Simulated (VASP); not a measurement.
# MgO in VASP: further runs, part 2 of 2

VASP 6.6.1. The steps go on from the part before.

### Step 4. Single point, LDA

This run uses another cell than the first one.

The input, INCAR:

```
SYSTEM = MgO
PREC     = Accurate       ! precision mode
ENCUT    = 520            ! plane-wave cutoff, eV
EDIFF    = 1E-6           ! SCF threshold, eV
ISMEAR   = 0              ! smearing method
SIGMA    = 0.02           ! smearing width, eV
LREAL    = .FALSE.        ! projectors in reciprocal space
LASPH    = .TRUE.         ! aspherical terms in the spheres
NELM     = 120            ! most SCF steps
ALGO     = Normal         ! electronic algorithm
ISIF     = 2              ! what is computed and relaxed
LWAVE    = .FALSE.        ! write WAVECAR
LCHARG   = .TRUE.         ! write CHGCAR
LDIPOL   = .TRUE.       
IDIPOL   = 3            
DIPOL    = 0.5 0.5 0.500
GGA      = CA             ! functional
LELF     = .TRUE.         ! ELF
LVHAR    = .TRUE.       
LVACPOTAV= .TRUE.       
NBANDS   = 11             ! bands
GGA_COMPAT= .FALSE.      
NELMDL   = -8
```

The input, KPOINTS:

```
regular mesh
0
G
  9 9 1
  0 0 0
```

The input, POSCAR:

```
MgO
1.0
    3.3330000000      0.0000000000      0.0000000000
   -1.6665000000      2.8864626708      0.0000000000
    0.0000000000      0.0000000000     28.0000000000
Mg O
1 1
Direct
    0.3333333333      0.6666666667      0.5051071429
    0.6666666667      0.3333333333      0.4948928571
```

Potentials or basis: VASP PAW LDA potentials, release 64 (Mg, O).

On the command line:

```sh
$ cat potpaw_LDA.64/Mg/POTCAR potpaw_LDA.64/O/POTCAR > POTCAR
$ mpirun -np 1 vasp_std > vasp.out
```

OUTCAR:

```text
SYSTEM = MgO
   PREC = Accurate
   ENCUT = 520
   EDIFF = 1E-6
   ISMEAR = 0
   LREAL = .FALSE.
   LASPH = .TRUE.
   NELM = 120
   ISIF = 2
   GGA = CA
   NELMDL = -8

 ion  position               nearest neighbor table
   1  0.333  0.667  0.505-   2 1.95   2 1.95   2 1.95
   2  0.667  0.333  0.495-   1 1.95   1 1.95   1 1.95

  LATTYP: Found a hexagonal cell.
 ALAT       =     3.3330000000
 C/A-ratio  =     8.4008400840

  Lattice vectors:

 A1 = (   3.3330000000,   0.0000000000,   0.0000000000)
 A2 = (  -1.6665000000,   2.8864626708,   0.0000000000)
 A3 = (   0.0000000000,   0.0000000000,  28.0000000000)

Analysis of symmetry for initial positions (statically):
=====================================================================
 Subroutine PRICEL returns:
 Original cell was already a primitive cell.

 Routine SETGRP: Setting up the symmetry group for a
 hexagonal supercell.

 Subroutine GETGRP returns: Found  6 space group operations
 (whereof  6 operations were pure point group operations)
 out of a pool of 24 trial point group operations.

The static configuration has the point symmetry C_3v.

Analysis of symmetry for dynamics (positions and initial velocities):
=====================================================================
 Subroutine PRICEL returns:
 Original cell was already a primitive cell.

 Routine SETGRP: Setting up the symmetry group for a
 hexagonal supercell.

 Subroutine GETGRP returns: Found  6 space group operations
 (whereof  6 operations were pure point group operations)
 out of a pool of 24 trial point group operations.

The dynamic configuration has the point symmetry C_3v.

 Subroutine INISYM returns: Found  6 space group operations
 (whereof  6 operations are pure point group operations),
 and found     1 'primitive' translations

----------------------------------------------------------------------------------------

[... 108 lines left out ...]
   LEPSILON=     F    determine dielectric tensor
   LRPA    =     F    only Hartree local field effects (RPA)
 non-spin polarized calculation
 Gauss-broadening in eV      SIGMA  =   0.02
  energy-cutoff  :      520.00
  volume of cell :      269.38
 maximum number of plane-waves:      7305
 NGX is ok and might be reduce to    28
   NGX = 13   NGY = 13   NGZ =105

 number of electron       7.9999999 magnetization

 dipolmoment           0.000000      0.000000     -0.137029 electrons x Angstroem

 Free energy of the ion-electron system (eV)
  ---------------------------------------------------
  ext. energy  EPLUGINS =         0.00000000
  ---------------------------------------------------
  free energy    TOTEN  =       -11.76661830 eV

  energy without entropy =      -11.76661830  energy(sigma->0) =      -11.76661830

 E-fermi :  -5.2343     XC(G=0):  -1.4230

 val. band max:       -5.3719026262   @ k =   0.3333   0.3333   0.0000
 cond. band min:      -2.7125275136   @ k =   0.0000   0.0000   0.0000
 fundamental gap:      2.6593751126
 Fermi energy:        -5.2343321117

 k-point     1 :       0.0000    0.0000    0.0000
  band No.  band energies     occupation
      1     -20.3219      2.00000
      2      -6.4226      2.00000
      3      -5.6331      2.00000
      4      -5.6331      2.00000
      5      -2.7125      0.00000
      6      -0.6507      0.00000
      7      -0.2082      0.00000
      8       0.5233      0.00000
      9       1.2598      0.00000
     10       2.0298      0.00000
     11       2.1076      0.00000
[... 141 lines left out ...]
 k-point    12 :       0.3333    0.3333    0.0000
  band No.  band energies     occupation
      1     -19.8763      2.00000
      2      -7.0126      2.00000
      3      -6.9350      2.00000
      4      -5.3719      2.00000
      5       1.7226      0.00000
      6       2.1863      0.00000
      7       3.7003      0.00000
      8       4.6955      0.00000
      9       5.0232      0.00000
     10       5.4362      0.00000
     11       5.4780      0.00000

------------------------ aborting loop because EDIFF is reached ----------------------------------------

  FORCE on cell =-STRESS in cart. coord.  units (eV):
  Direction    XX          YY          ZZ          XY          YZ          ZX
  --------------------------------------------------------------------------------------
  -------------------------------------------------------------------------------------
  Total       -2.2112329     -2.2112329     -0.4658786      0.0000000      0.0000000      0.0000000
  in kB      -13.1518179    -13.1518179     -2.7709201      0.0000000      0.0000000      0.0000000
  external PRESSURE =      -9.6915186 kB  Pullay stress =       0.0000000 kB

 VOLUME and BASIS-vectors are now :
 -----------------------------------------------------------------------------
  energy-cutoff  :      520.00
  volume of cell :      269.38
      direct lattice vectors                 reciprocal lattice vectors
     3.333000000  0.000000000  0.000000000     0.300030003  0.173222403  0.000000000
    -1.666500000  2.886462671  0.000000000     0.000000000  0.346444806  0.000000000
     0.000000000  0.000000000 28.000000000     0.000000000  0.000000000  0.035714286

 POSITION                                       TOTAL-FORCE (eV/Angst)
 -----------------------------------------------------------------------------------
     -0.00000      1.92431     14.14300        -0.000000     -0.000000     -1.580151
      1.66650      0.96215     13.85700         0.000000      0.000000      1.580151
 -----------------------------------------------------------------------------------
    total drift:                                0.000000     -0.000000     -0.000310

  FREE ENERGIE OF THE ION-ELECTRON SYSTEM (eV)
  ---------------------------------------------------
  free  energy   TOTEN  =       -11.7666183039 eV

  energy  without entropy=      -11.7666183039  energy(sigma->0) =      -11.76661830

 vacuum level on the upper side and lower side of the slab        -0.689         1.889
```

stdout:

```text
POSCAR found type information on POSCAR MgO
 POSCAR found :  2 types and       2 ions
 scaLAPACK will be used
 LDA part: xc-table for (Slater(with rela. corr.)+CA(PZ))
 , standard interpolation
 POSCAR, INCAR and KPOINTS ok, starting setup
 FFT: planning ... GRIDC
 FFT: planning ... GRID_SOFT
 FFT: planning ... GRID
 WAVECAR not read
 entering main loop
 -----------------------------------------------------------------------------
|                                                                             |
|           W    W    AA    RRRRR   N    N  II  N    N   GGGG   !!!           |
|           W    W   A  A   R    R  NN   N  II  NN   N  G    G  !!!           |
|           W    W  A    A  R    R  N N  N  II  N N  N  G       !!!           |
|           W WW W  AAAAAA  RRRRR   N  N N  II  N  N N  G  GGG   !            |
|           WW  WW  A    A  R   R   N   NN  II  N   NN  G    G                |
|           W    W  A    A  R    R  N    N  II  N    N   GGGG   !!!           |
|                                                                             |
|     Did not find any points to average over, which means that no vacuum     |
|     field-free region was found. Please increase the size of  your cell     |
|     in the dimension of the dipole correction to obtain accurate            |
|     workfunction values.                                                    |
|                                                                             |
 -----------------------------------------------------------------------------
```

Wall time 62 s (1 thread of Intel Xeon Platinum 8259CL at 2.50GHz (Skylake/Cascade Lake), shared host); peak memory 0.32 GiB.

Results:

```
Free energy            : -11.7666 eV
Largest force          : 1.580 eV/Å
Band gap on the k mesh : 2.66 eV (least direct gap 2.92 eV)
```

Forces in eV/Å, atoms in the order of the input:
```
Mg   0.000  0.000 -1.580
O    0.000  0.000  1.580
```

Levels at points of the mesh, in eV from the valence-band top:
```
           k point  band 1  band 2  band 3  band 4  band 5  band 6  band 7  band 8  band 9
(0.00, 0.00, 0.00)  -14.95   -1.05   -0.26   -0.26    2.66    4.72    5.16    5.90    6.63
```

### Step 5. Single point, LDA

This run uses another cell than the first one.

The input, INCAR:

```
SYSTEM = MgO
PREC = Accurate
ENCUT = 520
EDIFF = 1E-6
ISMEAR = 0
SIGMA = 0.02
LREAL = .False.
LASPH = .True.
NELM = 120
ALGO = Normal
ISIF = 2
LWAVE = .False.
LCHARG = .False.
LDIPOL = .True.
IDIPOL = 3
DIPOL = 0.5 0.5 0.500
GGA = CA
NBANDS = 11
GGA_COMPAT = .False.
NELMDL = -8
```

The input, KPOINTS:

```
regular mesh
0
Gamma
  9 9 1
  0 0 0
```

The input, POSCAR:

```
MgO
1.0
    3.3330000000      0.0000000000      0.0000000000
   -1.6665000000      2.8864626708      0.0000000000
    0.0000000000      0.0000000000     28.0000000000
Mg O
1 1
Direct
    0.3333333333      0.6666666667      0.5101964286
    0.6666666667      0.3333333333      0.4898035714
```

On the command line:

```sh
$ cat potpaw_LDA.64/Mg/POTCAR potpaw_LDA.64/O/POTCAR > POTCAR
$ mpirun -np 1 vasp_std > vasp.out
```

It took 70 s on 1 thread of Intel Xeon Platinum 8259CL at 2.50GHz (Skylake/Cascade Lake), shared host; peak memory 0.32 GiB.

The run converged. Its results:

```yaml
Free_energy: -11.1018 eV
Largest_force: 3.063 eV/Å
Band_gap_on_the_k_mesh: 1.72 eV
```

Forces in eV/Å, atoms in the order of the input:
```
Mg   0.000  0.000 -3.063
O    0.000  0.000  3.063
```

Levels at points of the mesh, in eV from the valence-band top:
```
           k point  band 1  band 2  band 3  band 4  band 5  band 6  band 7  band 8  band 9
(0.00, 0.00, 0.00)  -14.85   -1.41    0.00    0.00    1.72    3.91    4.40    5.38    6.46
```

### Step 6. Summary

```csv
cell,gap on the mesh (eV),largest force (eV/Å)
"a = 3.291, b = 3.291, c = 28.000 Å, angles 90.0, 90.0, 120.0°, 2 atoms, atomic positions A",1.11,3.72
"a = 3.291, b = 3.291, c = 28.000 Å, angles 90.0, 90.0, 120.0°, 2 atoms, atomic positions B",0.11,4.86
"a = 3.333, b = 3.333, c = 28.000 Å, angles 90.0, 90.0, 120.0°, 2 atoms, atomic positions C",2.66,1.58
"a = 3.333, b = 3.333, c = 28.000 Å, angles 90.0, 90.0, 120.0°, 2 atoms, atomic positions D",1.72,3.06
```

Alike in all rows: task single point; level LDA; potentials or basis VASP PAW LDA potentials, release 64 (Mg, O); no spin polarisation; k mesh 9 × 9 × 1; cutoff (eV) 520; smearing gaussian 0.02 eV.

Caveats: semilocal functionals underestimate gaps, and a narrow one can read as zero (at least some runs).

Total energies depend on the potentials used, so only differences within one code and one set of settings carry meaning.
